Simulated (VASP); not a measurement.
# Al12Ga in VASP: single point with LDA

Aim: the single point of Al12Ga with LDA.

All numbers are computed with VASP 6.6.1; they aren't measurements. Logs are shortened: lines on timing, memory, paths and dates and some standing lists are left out, and cuts for length are marked.

## Step 1: The cell of the first run

The cell holds a slab with vacuum, 13 atoms: a = 5.728 Å, b = 5.728 Å, c = 17.677 Å, α = 90.00°, β = 90.00°, γ = 60.00°.

## Step 2: Single point, LDA

File INCAR:

```
ALGO = Normal
EDIFF = 1E-6
ENCUT = 520
GGA = CA
ISIF = 2
ISMEAR = -1
LASPH = True
LCHARG = True
LELF = True
LREAL = False
LVHAR = True
LWAVE = False
NBANDS = 36
NELM = 100
PREC = Accurate
SIGMA = 0.05
```

File KPOINTS:

```
k-points
0
Gamma
  3 3 1
```

File POSCAR:

```
Al12Ga
1.0
    5.7275650000      0.0000000000      0.0000000000
    2.8637820000      4.9602170000      0.0000000000
    0.0000000000      0.0000000000     17.6765370000
Al Ga
12 1
Direct
    0.1666667000      0.1666667000      0.0565722000
    0.6666667000      0.1666667000      0.0565722000
    0.1666667000      0.6666667000      0.0565722000
    0.6666667000      0.6666667000      0.0565722000
   -0.1642194895      0.3355856126      0.1858411710
    0.3344077310      0.3356936655      0.1868036910
   -0.1643938482      0.8339337543      0.1855003929
    0.3396857134      0.8333982321      0.1855148894
    0.0124252848     -0.0015187897      0.3210757801
    0.5022475663      0.0110825173      0.3131837459
   -0.0027467622      0.5049428121      0.3158751671
    0.5024644451      0.4968378997      0.3134991499
    0.6345636970      0.6894220067      0.4313763292
```

Potentials or basis: VASP PAW LDA potentials, release 64 (Al, Ga_d).

Launch:

```bash
$ cat potpaw_LDA.64/Al/POTCAR potpaw_LDA.64/Ga_d/POTCAR > POTCAR
$ mpirun -np 1 vasp_std > vasp.out
```

OUTCAR:

```text
EDIFF = 1E-6
   ENCUT = 520
   GGA = CA
   ISIF = 2
   ISMEAR = -1
   LASPH = True
   LREAL = False
   NELM = 100
   PREC = Accurate

 ion  position               nearest neighbor table
   1  0.167  0.167  0.057-   5 2.81   8 2.82   6 2.84   3 2.86   3 2.86   2 2.86   2 2.86   4 2.86
                             4 2.86
   2  0.667  0.167  0.057-   7 2.81   6 2.83   5 2.83   4 2.86   4 2.86   1 2.86   1 2.86   3 2.86
                             3 2.86
   3  0.167  0.667  0.057-   7 2.81   6 2.83   8 2.83   1 2.86   1 2.86   4 2.86   4 2.86   2 2.86
                             2 2.86
   4  0.667  0.667  0.057-   8 2.80   5 2.81   7 2.82   2 2.86   2 2.86   3 2.86   3 2.86   1 2.86
                             1 2.86
   5  0.836  0.336  0.186-  12 2.80   1 2.81   4 2.81  11 2.82   2 2.83   8 2.85   7 2.85   6 2.86
                             6 2.87   7 2.87   8 2.88   9 2.92
   6  0.334  0.336  0.187-  10 2.75  12 2.77   3 2.83  11 2.83   2 2.83   1 2.84   7 2.86   5 2.86
                             8 2.86   8 2.87   5 2.87   7 2.87
   7  0.836  0.834  0.186-  10 2.80   3 2.81   2 2.81  11 2.82   4 2.82   8 2.84   5 2.85   6 2.86
                             6 2.87   5 2.87   8 2.89   9 2.93
   8  0.340  0.833  0.186-   4 2.80  12 2.81   1 2.82  10 2.82   3 2.83   7 2.84   5 2.85   6 2.86
                             6 2.87   5 2.88   7 2.89   9 2.89
   9  0.012  0.998  0.321-  12 2.84  10 2.85  11 2.86  11 2.87  10 2.89  12 2.89   8 2.89   5 2.92
                             7 2.93
  10  0.502  0.011  0.313-  13 2.63   6 2.75  12 2.78   7 2.80   8 2.82   9 2.85  11 2.86  11 2.87
                             9 2.89  12 2.94
  11  0.997  0.505  0.316-  13 2.72   7 2.82   5 2.82   6 2.83  12 2.86   9 2.86  10 2.86  10 2.87
                            12 2.87   9 2.87
  12  0.502  0.497  0.313-  13 2.64   6 2.77  10 2.78   5 2.80   8 2.81   9 2.84  11 2.86  11 2.87
                             9 2.89  10 2.94
  13  0.635  0.689  0.431-  10 2.63  12 2.64  11 2.72

  LATTYP: Found a hexagonal cell.
 ALAT       =     5.7275649303
 C/A-ratio  =     3.0862220185

  Lattice vectors:

 A1 = (  -2.8637820000,  -4.9602170000,   0.0000000000)
 A2 = (   5.7275650000,   0.0000000000,   0.0000000000)
 A3 = (   0.0000000000,   0.0000000000,  17.6765370000)

Analysis of symmetry for initial positions (statically):
=====================================================================
 Subroutine PRICEL returns:
 Original cell was already a primitive cell.

 Routine SETGRP: Setting up the symmetry group for a
 hexagonal supercell.

 Subroutine GETGRP returns: Found  1 space group operations
 (whereof  1 operations were pure point group operations)
 out of a pool of 24 trial point group operations.

The static configuration has the point symmetry C_1 .

Analysis of symmetry for dynamics (positions and initial velocities):
=====================================================================
 Subroutine PRICEL returns:
 Original cell was already a primitive cell.

 Routine SETGRP: Setting up the symmetry group for a
 hexagonal supercell.

 Subroutine GETGRP returns: Found  1 space group operations
 (whereof  1 operations were pure point group operations)
 out of a pool of 24 trial point group operations.

The dynamic configuration has the point symmetry C_1 .

 Subroutine INISYM returns: Found  1 space group operations
 (whereof  1 operations are pure point group operations),
 and found     1 'primitive' translations

----------------------------------------------------------------------------------------

                                     Primitive cell

  volume of cell :     502.1898

  direct lattice vectors                    reciprocal lattice vectors
     5.727565000  0.000000000  0.000000000     0.174594265 -0.100802024  0.000000000
     2.863782000  4.960217000  0.000000000     0.000000000  0.201604083  0.000000000
     0.000000000  0.000000000 17.676537000     0.000000000  0.000000000  0.056572167

  length of vectors
     5.727565000  5.727564930 17.676537000     0.201604081  0.201604083  0.056572167

  position of ions in fractional coordinates (direct lattice)
     0.166666700  0.166666700  0.056572200
     0.666666700  0.166666700  0.056572200
     0.166666700  0.666666700  0.056572200
     0.666666700  0.666666700  0.056572200
     0.835780511  0.335585613  0.185841171
     0.334407731  0.335693666  0.186803691
     0.835606152  0.833933754  0.185500393
     0.339685713  0.833398232  0.185514889
     0.012425285  0.998481210  0.321075780
     0.502247566  0.011082517  0.313183746
     0.997253238  0.504942812  0.315875167
     0.502464445  0.496837900  0.313499150
     0.634563697  0.689422007  0.431376329

  ion indices of the primitive-cell ions
   primitive index   ion index
                 1           1
                 2           2
                 3           3
                 4           4
                 5           5
                 6           6
                 7           7
                 8           8
                 9           9
                10          10
                11          11
                12          12
                13          13

----------------------------------------------------------------------------------------

 KPOINTS: k-points

Automatic generation of k-mesh.
 Grid dimensions read from file:
 generate k-points for:    3    3    1

 Generating k-lattice:

  Cartesian coordinates                     Fractional coordinates (reciprocal lattice)
     0.058198088 -0.033600675  0.000000000     0.333333333  0.000000000  0.000000000
     0.000000000  0.067201361  0.000000000     0.000000000  0.333333333  0.000000000
     0.000000000  0.000000000  0.056572167     0.000000000  0.000000000  1.000000000

  Length of vectors
     0.067201360  0.067201361  0.056572167

  Shift w.r.t. Gamma in fractional coordinates (k-lattice)
     0.000000000  0.000000000  0.000000000

 Subroutine IBZKPT returns following result:
 ===========================================

 Found      5 irreducible k-points:

 Following reciprocal coordinates:
            Coordinates               Weight
  0.000000  0.000000  0.000000      1.000000
  0.333333  0.000000  0.000000      2.000000
  0.333333  0.333333  0.000000      2.000000
  0.000000  0.333333  0.000000      2.000000
 -0.333333  0.333333  0.000000      2.000000
   k-points           NKPTS =      5   k-points in BZ     NKDIM =      5   number of bands    NBANDS=     36
   number of dos      NEDOS =    301   number of ions     NIONS =     13
   total plane-waves  NPLWV = 322560
   dimension x,y,z NGX =    48 NGY =   48 NGZ =  140
   dimension x,y,z NGXF=    96 NGYF=   96 NGZF=  280
   ions per type =              12   1
   NGX,Y,Z   is equivalent  to a cutoff of  13.93, 13.93, 13.17 a.u.
   NGXF,Y,Z  is equivalent  to a cutoff of  27.86, 27.86, 26.33 a.u.
 SYSTEM =  unknown system
   PREC   = accura    normal or accurate (medium, high low for compatibility)
   ISTART =      0    job   : 0-new  1-cont  2-samecut
   ICHARG =      2    charge: 1-file 2-atom 10-const
   ISPIN  =      1    spin polarized calculation?
   LNONCOLLINEAR =      F non collinear calculations
   LSORBIT =      F    spin-orbit coupling
   LASPH  =      T    aspherical Exc in radial PAW
   ENCUT  =  520.0 eV  38.22 Ry    6.18 a.u.  10.65 10.65 32.87*2*pi/ulx,y,z
   NELM   =    100;   NELMIN=  2; NELMDL= -5     # of ELM steps
   EDIFF  = 0.1E-05   stopping-criterion for ELM
   LREAL  =      F    real-space projection
   EDIFFG = 0.1E-04   stopping-criterion for IOM
   NSW    =      0    number of steps for IOM
   IBRION =     -1    ionic relax: 0-MD 1-quasi-New 2-CG
   NFREE  =      0    steps in history (QN), initial steepest desc. (CG)
   ISIF   =      2    stress and relaxation
   ISYM   =      2    0-nonsym 1-usesym 2-fastsym
   POTIM  = 0.5000    time-step for ionic-motion
   TEBEG  =    0.0;   TEEND  =   0.0 temperature during run
   PSTRESS=    0.0 pullay stress
   NELECT =      49.0000    total number of electrons
   NUPDOWN=      -1.0000    fix difference up-down
   EMIN   =  10.00;   EMAX   =-10.00  energy-range for DOS
   EFERMI =   0.00;   METHOD = LEGACY
   ISMEAR =    -1;   SIGMA  =   0.05  broadening in eV -4-tet -1-fermi 0-gaus
   EFERMI_NEDOS =   21; number of points for ismear=-14 and -15
   IALGO  =     38    algorithm
   IMIX   =      4    mixing-type and parameters
     AMIX     =   0.40;   BMIX     =  1.00
     AMIX_MAG =   1.60;   BMIX_MAG =  1.00
  volume/ion in A,a.u.               =      38.63       260.69
  Fermi-wavevector in a.u.,A,eV,Ry     =   0.753675  1.424240  7.728467  0.568026
  Thomas-Fermi vector in A             =   1.851169
   LORBIT       =      0    0 simple, 1 ext, 2 COOP (PROOUT), +10 PAW based schemes
   GGA     = CA    functional components
   LHFCALC =     F    Hartree Fock is set to
   AEXX    =    0.0000 exact exchange contribution
   IVDW    =     0    specifies the selected vdW correction
   LEPSILON=     F    determine dielectric tensor
   LRPA    =     F    only Hartree local field effects (RPA)
 non-spin polarized calculation
  energy-cutoff  :      520.00
  volume of cell :      502.19
 maximum number of plane-waves:     13577
 NGX is ok and might be reduce to    42

 number of electron      49.0000000 magnetization

 Free energy of the ion-electron system (eV)
  ---------------------------------------------------
  ext. energy  EPLUGINS =         0.00000000
  ---------------------------------------------------
  free energy    TOTEN  =       -50.42116133 eV

  energy without entropy =      -50.35291898  energy(sigma->0) =      -50.38704015

 E-fermi :   0.5535     XC(G=0):  -5.6339

 val. band max:        0.5201550912   @ k =   0.0000   0.0000   0.0000
 cond. band min:       0.5812437472   @ k =   0.0000   0.3333   0.0000
 fundamental gap:      0.0610886560
 Fermi energy:         0.5534842451

 k-point     1 :       0.0000    0.0000    0.0000
  band No.  band energies     occupation
      1     -13.9256      2.00000
      2     -13.9241      2.00000
      3     -13.9075      2.00000
      4     -13.9043      2.00000
      5     -13.9013      2.00000
      6      -9.7890      2.00000
[... 28 lines left out ...]
     35       3.4683      0.00000
     36       4.2832      0.00000

 k-point     2 :       0.3333    0.0000    0.0000
  band No.  band energies     occupation
      1     -13.9255      2.00000
      2     -13.9243      2.00000
      3     -13.9076      2.00000
      4     -13.9041      2.00000
      5     -13.9012      2.00000
      6      -9.1285      2.00000
[... 28 lines left out ...]
     35       3.9024      0.00000
     36       4.0880      0.00000

 k-point     3 :       0.3333    0.3333    0.0000
  band No.  band energies     occupation
      1     -13.9258      2.00000
      2     -13.9241      2.00000
      3     -13.9074      2.00000
      4     -13.9044      2.00000
      5     -13.9011      2.00000
      6      -9.1283      2.00000
[... 28 lines left out ...]
     35       3.9480      0.00000
     36       4.0694      0.00000

 k-point     4 :       0.0000    0.3333    0.0000
  band No.  band energies     occupation
      1     -13.9258      2.00000
      2     -13.9241      2.00000
      3     -13.9074      2.00000
      4     -13.9043      2.00000
      5     -13.9011      2.00000
      6      -9.1281      2.00000
[... 28 lines left out ...]
     35       3.9641      0.00000
     36       4.0690      0.00000

 k-point     5 :      -0.3333    0.3333    0.0000
  band No.  band energies     occupation
      1     -13.9258      2.00000
      2     -13.9242      2.00000
      3     -13.9075      2.00000
      4     -13.9042      2.00000
      5     -13.9011      2.00000
      6      -7.9026      2.00000
[... 28 lines left out ...]
     35       3.7953      0.00000
     36       4.1620      0.00000

------------------------ aborting loop because EDIFF is reached ----------------------------------------

  FORCE on cell =-STRESS in cart. coord.  units (eV):
  Direction    XX          YY          ZZ          XY          YZ          ZX
  --------------------------------------------------------------------------------------
  -------------------------------------------------------------------------------------
  Total       -7.2805710     -7.0017182      0.2543670      0.1650325     -0.1392370     -0.0879897
  in kB      -23.2278030    -22.3381561      0.8115280      0.5265166     -0.4442193     -0.2807209
  external PRESSURE =     -14.9181437 kB  Pullay stress =       0.0000000 kB

 VOLUME and BASIS-vectors are now :
 -----------------------------------------------------------------------------
  energy-cutoff  :      520.00
  volume of cell :      502.19
      direct lattice vectors                 reciprocal lattice vectors
     5.727565000  0.000000000  0.000000000     0.174594265 -0.100802024  0.000000000
     2.863782000  4.960217000  0.000000000     0.000000000  0.201604083  0.000000000
     0.000000000  0.000000000 17.676537000     0.000000000  0.000000000  0.056572167

 POSITION                                       TOTAL-FORCE (eV/Angst)
 -----------------------------------------------------------------------------------
      1.43189      0.82670      1.00000        -0.121059     -0.096977      0.029079
      4.29567      0.82670      1.00000         0.132873     -0.073376      0.033118
      2.86378      3.30681      1.00000         0.027570      0.174096      0.032247
      5.72756      3.30681      1.00000        -0.004139      0.022501     -0.091306
      5.74803      1.66458      3.28503        -0.001151     -0.005469     -0.037761
      2.87670      1.66511      3.30204        -0.002236      0.006665     -0.010588
      7.17419      4.13649      3.27900         0.008205     -0.005053     -0.025845
      4.33224      4.13384      3.27926        -0.022247     -0.001069     -0.027153
      2.93060      4.95268      5.67551        -0.031791      0.004110      0.002922
      2.90839      0.05497      5.53600        -0.003838      0.009045      0.029525
      7.15788      2.50463      5.58358         0.029612     -0.004084      0.023204
      4.30073      2.46442      5.54158        -0.029075     -0.015775      0.017003
      5.60886      3.41968      7.62524         0.017276     -0.014613      0.025554
 -----------------------------------------------------------------------------------
    total drift:                               -0.000047      0.000462      0.000926

  FREE ENERGIE OF THE ION-ELECTRON SYSTEM (eV)
  ---------------------------------------------------
  free  energy   TOTEN  =       -50.4211613317 eV

  energy  without entropy=      -50.3529189751  energy(sigma->0) =      -50.38704015
```

Wall time 5.7 min (1 thread of Intel Xeon 8481C, shared host); peak memory 0.48 GiB.

Results:

```
Free energy            : -50.4212 eV
Largest force          : 0.179 eV/Å
Band gap on the k mesh : zero (an odd number of electrons rules out a gap without spin polarisation)
```

Forces on the atoms (eV/Å):
```
Al  -0.121 -0.097  0.029
Al   0.133 -0.073  0.033
Al   0.028  0.174  0.032
Al  -0.004  0.023 -0.091
Al  -0.001 -0.005 -0.038
Al  -0.002  0.007 -0.011
Al   0.008 -0.005 -0.026
Al  -0.022 -0.001 -0.027
Al  -0.032  0.004  0.003
Al  -0.004  0.009  0.030
Al   0.030 -0.004  0.023
Al  -0.029 -0.016  0.017
Ga   0.017 -0.015  0.026
```

Levels at points of the mesh, in eV from the Fermi level:
```tsv
k point	band 20	band 21	band 22	band 23	band 24	band 25	band 26	band 27	band 28	band 29
(0.00, 0.00, 0.00)	-2.50	-2.47	-1.70	-0.66	-0.59	-0.32	-0.05	-0.03	0.09	1.28
```

Caveat: the k points lie up to 0.42 Å⁻¹ apart, too coarse for converged energies and pressures of a metal; there is no dipole correction, which matters where the two faces differ.

The gap in the log of VASP goes by the Fermi energy; the results here count the filled bands.